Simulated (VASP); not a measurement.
C: single point with LDA

Crystal: C.

```
CELL_PARAMETERS angstrom
0.00000 1.56327 1.56327
1.56327 0.00000 1.56327
1.56327 1.56327 0.00000
ATOMIC_POSITIONS crystal
C 0.00000 0.00000 0.00000
```

This cell differs from its parent crystal: functional lda, volume scaled by 1.04.

```json
{
  "Program": "VASP 6.6.1",
  "Task": "single point",
  "Functional": "LDA",
  "Potentials or basis": "VASP PAW LDA potentials, release 64 (C)",
  "Cutoff": "600 eV",
  "k mesh": "16 × 16 × 16",
  "Occupations": "fermi-dirac, width 0.03 eV",
  "Spin": "no spin polarisation"
}
```

| Item | Value |
| --- | --- |
| Pressure | -15.4 GPa |
| Band gap on the k mesh | zero (band 2 reaches 14.53 eV, above the bottom of band 3 at 3.71 eV) |

Levels at points of the mesh, in eV from the Fermi level:
| k point | band 1 | band 2 | band 3 | band 4 | band 5 | band 6 |
| --- | --- | --- | --- | --- | --- | --- |
| (0.00, 0.00, 0.00) | -18.09 | 7.49 | 7.49 | 7.49 | 29.41 | 29.41 |
| (0.50, 0.00, 0.00) | -9.14 | -8.26 | 5.88 | 5.88 | 23.90 | 26.91 |
| (0.50, 0.50, 0.00) | -6.46 | -5.41 | 2.11 | 2.11 | 14.41 | 16.11 |

It took 4.2 s on 1 thread of AMD EPYC 9R45 96-Core Processor (Zen 5) (shared host), peak memory 0.08 GiB.
